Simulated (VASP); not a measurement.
# NiPt (P4/mmm) in VASP: notebook

Runs on NiPt. Level: LDA. Tasks: single point.

Program: VASP 6.6.1. These are calculated values, not measurements. Logs are shortened: lines on timing, memory, paths and dates and some standing lists are left out, and cuts for length are marked.

## 1. The cell of the first run

Symmetry: P4/mmm, No. 123, tetragonal system. The conventional cell has a = 2.710 Å, b = 2.710 Å, c = 3.578 Å, α = 90.00°, β = 90.00°, γ = 90.00°. Within 3.6 Å of Ni (site symmetry 4/mmm) lie 8 Pt at 2.62 Å and 6 Ni at 2.71 to 3.58 Å. Pt (site symmetry 4/mmm) has 8 Ni at 2.62 Å and 6 Pt at 2.71 to 3.58 Å within 3.6 Å.

## 2. Single point, LDA, collinear spin, ferrimagnetic start

INCAR reads:

```
ALGO     = Normal         # electronic algorithm
EDIFF    = 1E-6           # SCF threshold, eV
ENCUT    = 600            # plane-wave cutoff, eV
GGA      = CA             # functional
GGA_COMPAT= F            
ISIF     = 2              # what is computed and relaxed
ISMEAR   = -1             # smearing method
ISPIN    = 2              # spin polarisation
LASPH    = T              # aspherical terms in the spheres
LCHARG   = F              # write CHGCAR
LMAXMIX  = 4              # l up to which the mixer works
LORBIT   = 11             # projections on sites
LREAL    = F              # projectors in reciprocal space
LWAVE    = F              # write WAVECAR
MAGMOM   = 0.6 0.6 0.2 -0.2 # initial moments
NBANDS   = 32             # bands
NELM     = 200            # most SCF steps
PREC     = Accurate       # precision mode
SIGMA    = 0.1            # smearing width, eV
```

KPOINTS reads:

```
k-points
0
Gamma
  7 10 5
```

POSCAR reads:

```
NiPt
1.0
    0.0000000000      0.0000000000      3.5783200000
    2.7099397941      0.0000000000      0.0000000000
    0.0000000000      5.4198795882      0.0000000000
Ni Pt
2 2
Direct
    0.5000000000      0.5000000000      0.2500000000
    0.5000000000      0.5000000000      0.7500000000
    0.0000000000      0.0000000000      0.0000000000
    0.0000000000      0.0000000000      0.5000000000
```

Potentials or basis: VASP PAW LDA potentials, release 64 (Ni, Pt).

Launch:

```
cat potpaw_LDA.64/Ni/POTCAR potpaw_LDA.64/Pt/POTCAR > POTCAR
mpirun -np 1 vasp_std > vasp.out
```

OUTCAR:

```text
EDIFF = 1E-6
   ENCUT = 600
   GGA = CA
   ISIF = 2
   ISMEAR = -1
   ISPIN = 2
   LASPH = T
   LORBIT = 11
   LREAL = F
   NELM = 200
   PREC = Accurate

 ion  position               nearest neighbor table
   1  0.500  0.500  0.250-   3 2.62   4 2.62   3 2.62   4 2.62   3 2.62   4 2.62   3 2.62   4 2.62
                             2 2.71   2 2.71
   2  0.500  0.500  0.750-   3 2.62   4 2.62   3 2.62   4 2.62   3 2.62   4 2.62   3 2.62   4 2.62
                             1 2.71   1 2.71
   3  0.000  0.000  0.000-   1 2.62   2 2.62   1 2.62   2 2.62   1 2.62   2 2.62   1 2.62   2 2.62
                             4 2.71   4 2.71
   4  0.000  0.000  0.500-   1 2.62   2 2.62   1 2.62   2 2.62   1 2.62   2 2.62   1 2.62   2 2.62
                             3 2.71   3 2.71

  LATTYP: Found a simple orthorhombic cell.
 ALAT       =     2.7099397941
 B/A-ratio  =     1.3204426193
 C/A-ratio  =     2.0000000000

  Lattice vectors:

 A1 = (  -2.7099397941,   0.0000000000,   0.0000000000)
 A2 = (   0.0000000000,   0.0000000000,   3.5783200000)
 A3 = (   0.0000000000,   5.4198795882,   0.0000000000)

Analysis of symmetry for initial positions (statically):
=====================================================================
 Subroutine PRICEL returns following result:

  LATTYP: Found a simple tetragonal cell.
 ALAT       =     2.7099397941
 C/A-ratio  =     1.3204426193

  Lattice vectors:

 A1 = (   2.7099397941,   0.0000000000,   0.0000000000)
 A2 = (   0.0000000000,   2.7099397941,   0.0000000000)
 A3 = (   0.0000000000,   0.0000000000,   3.5783200000)

   2 primitive cells build up your supercell.

 Routine SETGRP: Setting up the symmetry group for a
 simple orthorhombic supercell.

 Subroutine GETGRP returns: Found  8 space group operations
 (whereof  8 operations were pure point group operations)
 out of a pool of  8 trial point group operations.

The static configuration has the point symmetry D_2h.

Analysis of symmetry for dynamics (positions and initial velocities):
=====================================================================
 Subroutine PRICEL returns following result:

  LATTYP: Found a simple tetragonal cell.
 ALAT       =     2.7099397941
 C/A-ratio  =     1.3204426193

  Lattice vectors:

 A1 = (   2.7099397941,   0.0000000000,   0.0000000000)
 A2 = (   0.0000000000,   2.7099397941,   0.0000000000)
 A3 = (   0.0000000000,   0.0000000000,   3.5783200000)

   2 primitive cells build up your supercell.

 Routine SETGRP: Setting up the symmetry group for a
 simple orthorhombic supercell.

 Subroutine GETGRP returns: Found  8 space group operations
 (whereof  8 operations were pure point group operations)
 out of a pool of  8 trial point group operations.

The dynamic configuration has the point symmetry D_2h.

Analysis of structural, dynamic, and magnetic symmetry:
=====================================================================
 Subroutine PRICEL returns:
 Original cell was already a primitive cell.

 Routine SETGRP: Setting up the symmetry group for a
 simple orthorhombic supercell.

 Subroutine GETGRP returns: Found  8 space group operations
 (whereof  8 operations were pure point group operations)
 out of a pool of  8 trial point group operations.

The overall configuration has the point symmetry D_2h.

 Subroutine INISYM returns: Found  8 space group operations
 (whereof  8 operations are pure point group operations),
 and found     1 'primitive' translations

[... 28 lines left out ...]

 KPOINTS: k-points

Automatic generation of k-mesh.
 Grid dimensions read from file:
 generate k-points for:    7   10    5

 Generating k-lattice:

  Cartesian coordinates                     Fractional coordinates (reciprocal lattice)
     0.000000000  0.000000000  0.039922965     0.142857143  0.000000000  0.000000000
     0.036901189  0.000000000  0.000000000     0.000000000  0.100000000  0.000000000
     0.000000000  0.036901189  0.000000000     0.000000000  0.000000000  0.200000000

  Length of vectors
     0.039922965  0.036901189  0.036901189

  Shift w.r.t. Gamma in fractional coordinates (k-lattice)
     0.000000000  0.000000000  0.000000000

 Subroutine IBZKPT returns following result:
 ===========================================

 Found     72 irreducible k-points:

 Following reciprocal coordinates:
            Coordinates               Weight
  0.000000  0.000000  0.000000      1.000000
  0.142857  0.000000  0.000000      2.000000
  0.285714  0.000000  0.000000      2.000000
  0.428571  0.000000  0.000000      2.000000
  0.000000  0.100000  0.000000      2.000000
  0.142857  0.100000  0.000000      4.000000
[... 16 lines left out ...]
  0.285714  0.500000  0.000000      2.000000
  0.428571  0.500000  0.000000      2.000000
 [... further k-points ...]
   k-points           NKPTS =     72   k-points in BZ     NKDIM =     72   number of bands    NBANDS=     32
   number of dos      NEDOS =    301   number of ions     NIONS =      4
   total plane-waves  NPLWV =  34560
   dimension x,y,z NGX =    30 NGY =   24 NGZ =   48
   dimension x,y,z NGXF=    60 NGYF=   48 NGZF=   96
   ions per type =               2   2
   NGX,Y,Z   is equivalent  to a cutoff of  13.94, 14.72, 14.72 a.u.
   NGXF,Y,Z  is equivalent  to a cutoff of  27.88, 29.45, 29.45 a.u.
 SYSTEM =  unknown system
   PREC   = accura    normal or accurate (medium, high low for compatibility)
   ISTART =      0    job   : 0-new  1-cont  2-samecut
   ICHARG =      2    charge: 1-file 2-atom 10-const
   ISPIN  =      2    spin polarized calculation?
   LNONCOLLINEAR =      F non collinear calculations
   LSORBIT =      F    spin-orbit coupling
   LASPH  =      T    aspherical Exc in radial PAW
   ENCUT  =  600.0 eV  44.10 Ry    6.64 a.u.   7.15  5.41 10.82*2*pi/ulx,y,z
   NELM   =    200;   NELMIN=  2; NELMDL= -5     # of ELM steps
   EDIFF  = 0.1E-05   stopping-criterion for ELM
   LREAL  =      F    real-space projection
   EDIFFG = 0.1E-04   stopping-criterion for IOM
   NSW    =      0    number of steps for IOM
   IBRION =     -1    ionic relax: 0-MD 1-quasi-New 2-CG
   NFREE  =      0    steps in history (QN), initial steepest desc. (CG)
   ISIF   =      2    stress and relaxation
   ISYM   =      2    0-nonsym 1-usesym 2-fastsym
   POTIM  = 0.5000    time-step for ionic-motion
   TEBEG  =    0.0;   TEEND  =   0.0 temperature during run
   PSTRESS=    0.0 pullay stress
   NELECT =      40.0000    total number of electrons
   NUPDOWN=      -1.0000    fix difference up-down
   EMIN   =  10.00;   EMAX   =-10.00  energy-range for DOS
   EFERMI =   0.00;   METHOD = LEGACY
   ISMEAR =    -1;   SIGMA  =   0.10  broadening in eV -4-tet -1-fermi 0-gaus
   EFERMI_NEDOS =   21; number of points for ismear=-14 and -15
   IALGO  =     38    algorithm
   IMIX   =      4    mixing-type and parameters
     AMIX     =   0.40;   BMIX     =  1.00
     AMIX_MAG =   1.60;   BMIX_MAG =  1.00
  volume/ion in A,a.u.               =      13.14        88.67
  Fermi-wavevector in a.u.,A,eV,Ry     =   1.494693  2.824560 30.396875  2.234107
  Thomas-Fermi vector in A             =   2.606933
   LORBIT       =     11    0 simple, 1 ext, 2 COOP (PROOUT), +10 PAW based schemes
   GGA     = CA    functional components
   LHFCALC =     F    Hartree Fock is set to
   AEXX    =    0.0000 exact exchange contribution
   IVDW    =     0    specifies the selected vdW correction
   LEPSILON=     F    determine dielectric tensor
   LRPA    =     F    only Hartree local field effects (RPA)
 spin polarized calculation
  energy-cutoff  :      600.00
  volume of cell :       52.56
 maximum number of plane-waves:      1790
 NGX is ok and might be reduce to    30

 number of electron      40.0000017 magnetization       1.1123642

 Free energy of the ion-electron system (eV)
  ---------------------------------------------------
  ext. energy  EPLUGINS =         0.00000000
  ---------------------------------------------------
  free energy    TOTEN  =       -28.48705908 eV

  energy without entropy =      -28.23945236  energy(sigma->0) =      -28.36325572

 E-fermi :  10.0310     XC(G=0): -13.5766

 val. band max:       10.0289198566   @ k =   0.0000   0.2000   0.4000
 cond. band min:      10.0339475119   @ k =   0.0000   0.4000   0.2000
 fundamental gap:      0.0050276553
 Fermi energy:        10.0309573949

 spin component 1

 k-point     1 :       0.0000    0.0000    0.0000
  band No.  band energies     occupation
      1       0.3905      1.00000
      2       3.8787      1.00000
      3       3.9878      1.00000
      4       4.0693      1.00000
      5       5.4444      1.00000
      6       5.6819      1.00000
[... 829 lines left out ...]
     31      19.6760      0.00000
     32      22.7149      0.00000

 [... further k-points ...]

 spin component 2

 k-point     1 :       0.0000    0.0000    0.0000
  band No.  band energies     occupation
      1       0.4256      1.00000
      2       3.9358      1.00000
      3       4.0903      1.00000
      4       4.1641      1.00000
      5       5.5365      1.00000
      6       5.7566      1.00000
[... 829 lines left out ...]
     31      19.7477      0.00000
     32      22.7839      0.00000

 [... further k-points ...]
[... 5 lines left out ...]
  --------------------------------------------------------------------------------------
  -------------------------------------------------------------------------------------
  Total       -3.9831045     -3.9829079     -3.8560702      0.0000000      0.0000000      0.0000000
  in kB     -121.4238009   -121.4178099   -117.5511971      0.0000000      0.0000000      0.0000000
  external PRESSURE =    -120.1309360 kB  Pullay stress =       0.0000000 kB

 VOLUME and BASIS-vectors are now :
 -----------------------------------------------------------------------------
  energy-cutoff  :      600.00
  volume of cell :       52.56
      direct lattice vectors                 reciprocal lattice vectors
     0.000000000  0.000000000  3.578320000     0.000000000  0.000000000  0.279460753
     2.709939794  0.000000000  0.000000000     0.369011888  0.000000000  0.000000000
     0.000000000  5.419879588  0.000000000     0.000000000  0.184505944  0.000000000

 POSITION                                       TOTAL-FORCE (eV/Angst)
 -----------------------------------------------------------------------------------
      1.35497      1.35497      1.78916         0.000000     -0.000032      0.000000
      1.35497      4.06491      1.78916        -0.000000      0.000032      0.000000
      0.00000      0.00000      0.00000        -0.000000      0.000000      0.000000
      0.00000      2.70994      0.00000        -0.000000      0.000000      0.000000
 -----------------------------------------------------------------------------------
    total drift:                                0.000000      0.000000      0.000000

  FREE ENERGIE OF THE ION-ELECTRON SYSTEM (eV)
  ---------------------------------------------------
  free  energy   TOTEN  =       -28.4870590771 eV

  energy  without entropy=      -28.2394523592  energy(sigma->0) =      -28.36325572

 total charge

# of ion       s       p       d       tot
------------------------------------------
    1        0.440   0.463   8.337   9.240
    2        0.440   0.463   8.337   9.240
    3        0.700   0.634   8.039   9.373
    4        0.700   0.634   8.039   9.373
--------------------------------------------------
tot          2.279   2.195  32.753  37.227

 magnetization (x)

# of ion       s       p       d       tot
------------------------------------------
    1       -0.000  -0.003   0.388   0.385
    2       -0.000  -0.003   0.388   0.385
    3       -0.002  -0.007   0.181   0.172
    4       -0.002  -0.007   0.181   0.172
--------------------------------------------------
tot         -0.004  -0.020   1.137   1.113
```

It took 3.8 min on 1 thread of Oxide Virtual Turin-like, shared host; peak memory 0.3 GiB.

What came out:

```
Free energy                                           : -28.4871 eV
Pressure                                              : -12.0 GPa
Net moment                                            : 1.11 μB per cell
Site moments                                          : Ni +0.39; Pt +0.17 μB
Valence electrons inside the program's atomic spheres : Ni 9.24; Pt 9.37
```

Caveat: the cell stands under tension; spin-orbit coupling is left out, which moves the levels of the heavy elements.

## 3. Single point, LDA, collinear spin, ferrimagnetic start

INCAR reads:

```
SYSTEM = NiPt
PREC = Accurate
ENCUT = 600
EDIFF = 1E-6
ISMEAR = -1
SIGMA = 0.1
LREAL = .False.
LASPH = .True.
NELM = 200
ALGO = Normal
ISIF = 2
LWAVE = .False.
LCHARG = .False.
ISPIN = 2
MAGMOM = 0.6 -0.6 0.2 0.2
LORBIT = 11
LMAXMIX = 4
GGA = CA
NBANDS = 32
GGA_COMPAT = .False.
```

KPOINTS reads:

```
Automatic mesh
0
Gamma
  7 10 5
  0 0 0
```

POSCAR is that of step 2.

Potentials or basis: VASP PAW LDA potentials, release 64 (Ni, Pt).

Launch:

```
cat potpaw_LDA.64/Ni/POTCAR potpaw_LDA.64/Pt/POTCAR > POTCAR
mpirun -np 1 vasp_std > vasp.out
```

Wall time 6 min (1 thread of Oxide Virtual Turin-like, shared host); peak memory 0.3 GiB.

Results (log left out):

* Free energy: -28.4850 eV
* Pressure: -12.4 GPa
* Band gap on the k mesh: zero (filled and empty bands overlap)
* Net moment: 0.00 μB per cell
* Valence electrons inside the program's atomic spheres: Ni 9.24; Pt 9.37

Stress tensor (GPa, compression positive):
```
-12.42   0.00   0.00
  0.00 -12.42   0.00
  0.00   0.00 -12.23
```

Levels at points of the mesh, in eV from the Fermi level:
Spin up:
```
           k point  band 18  band 19  band 20  band 21  band 22  band 23
(0.00, 0.00, 0.00)    -0.77     0.05     0.27     0.27     0.66     2.37
(0.00, 0.50, 0.00)     0.32     0.32     0.66     0.85     1.67     1.67
```
Spin down:
| k point | band 16 | band 17 | band 18 | band 19 | band 20 | band 21 | band 22 | band 23 | band 24 | band 25 |
| --- | --- | --- | --- | --- | --- | --- | --- | --- | --- | --- |
| (0.00, 0.00, 0.00) | -1.35 | -1.16 | -0.77 | 0.05 | 0.27 | 0.27 | 0.66 | 2.37 | 3.08 | 10.97 |
| (0.00, 0.50, 0.00) | -0.26 | 0.15 | 0.32 | 0.32 | 0.66 | 0.85 | 1.67 | 1.67 | 2.37 | 8.03 |

Caveat: the cell stands under tension; the moments typed at the start vanished in this run; spin-orbit coupling is left out, which moves the levels of the heavy elements.
